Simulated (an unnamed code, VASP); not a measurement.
**SiC in VASP and in the unnamed code**

The input INCAR:

```
PREC = Accurate
ENCUT = 520
EDIFF = 1E-6
ISMEAR = -1
SIGMA = 0.05
LREAL = F
LASPH = T
NELM = 80
ALGO = Normal
ISIF = 2
LWAVE = F
LCHARG = F
GGA = PE
NBANDS = 36
```

File KPOINTS:

```
Automatic mesh
0
Gamma
  10 10 2
```

Contents of POSCAR:

```
SiC
1.0
    3.0742275620      0.0000000000      0.0000000000
   -1.5371137810      2.6623591657      0.0000000000
    0.0000000000      0.0000000000     15.0681848517
Si C
6 6
Direct
    0.6666666667      0.3333333333      0.4583000000
    0.3333333333      0.6666666667      0.9583000000
    0.6666666667      0.3333333333      0.7917000000
    0.3333333333      0.6666666667      0.2917000000
    0.0000000000      0.0000000000      0.6250000000
    0.0000000000      0.0000000000      0.1250000000
    0.6666666667      0.3333333333      0.3333000000
    0.3333333333      0.6666666667      0.8333000000
    0.6666666667      0.3333333333      0.6667000000
    0.3333333333      0.6666666667      0.1667000000
    0.0000000000      0.0000000000      0.5000000000
    0.0000000000      0.0000000000      0.0000000000
```

File input.yaml:

```yaml
crystal:
  lattice:
    - [3.074227562, 0.0, 0.0]
    - [-1.537113781, 2.6623591657, 0.0]
    - [0.0, 0.0, 15.0681848517]
  atoms:
    - { symbol: Si, position: [0.6666666667, 0.3333333333, 0.4583] }
    - { symbol: Si, position: [0.3333333333, 0.6666666667, 0.9583] }
    - { symbol: Si, position: [0.6666666667, 0.3333333333, 0.7917] }
    - { symbol: Si, position: [0.3333333333, 0.6666666667, 0.2917] }
    - { symbol: Si, position: [0.0, 0.0, 0.625] }
    - { symbol: Si, position: [0.0, 0.0, 0.125] }
    - { symbol: C, position: [0.6666666667, 0.3333333333, 0.3333] }
    - { symbol: C, position: [0.3333333333, 0.6666666667, 0.8333] }
    - { symbol: C, position: [0.6666666667, 0.3333333333, 0.6667] }
    - { symbol: C, position: [0.3333333333, 0.6666666667, 0.1667] }
    - { symbol: C, position: [0.0, 0.0, 0.5] }
    - { symbol: C, position: [0.0, 0.0, 0.0] }
hamiltonian:
  xc: pbe
  pseudopotentials: { kind: nc }
kpoints:
  mp_grid: { grid: [10, 10, 2] }
scf:
  occupations: { method: fermi_dirac, width: 0.05 }
output:
  forces: true
  stress: true
  eigenvalues: true
```

Alike in both runs: task single point; functional PBE; k mesh 10 × 10 × 2; occupations fermi-dirac, width 0.05 eV; no spin polarisation.

|  | VASP | unnamed code |
| --- | --- | --- |
| version | VASP 6.6.1 | unnamed code |
| potentials or method | VASP PAW PBE potentials, release 64 (Si, C) | unnamed-code NC |
| plane-wave cutoff (eV) | 520 | 1116 |
| valence electrons in the cell | 48 | 48 |

The unnamed code gave:

```
gap on the k mesh at the Fermi level (eV)                     : 2.01
least direct gap on the mesh (eV)                             : 3.11
pressure (GPa)                                                : 4.9
traceless stress, the component that is largest in VASP (GPa) : 0.53
rms of the force components (eV/Å)                            : 0.039
```

Q: Estimate VASP's values.

A: gap on the k mesh at the Fermi level (eV): 2.02; least direct gap on the mesh (eV): 3.12; pressure (GPa): 4.7; traceless stress, the component that is largest in VASP (GPa): 0.53; rms of the force components (eV/Å): 0.040.

Atom by atom the forces differ by 0.000 eV/Å (rms over components). With one functional, cell and mesh, what is left measures potentials, basis and numerics.

Time and hardware:

|  | VASP | unnamed code |
| --- | --- | --- |
| wall time | not given | 21 s |
| run on | 1 core | 2 threads |
| processor | Intel Xeon 6975P-C (Granite Rapids) | Arm Neoverse V2 |
| launch command | `mpirun -np 1 vasp_std > vasp.out` | `dft run input.yaml --threads 2 --pin off --max-ram 5120MiB --backend cpu --events-out ev --progress --plain --runs-dir out` |

Each time is that of a single run on a shared host, so it is rough. A time includes anything else that the run computed. The unnamed code was a development build. These times show the scale of the cost.
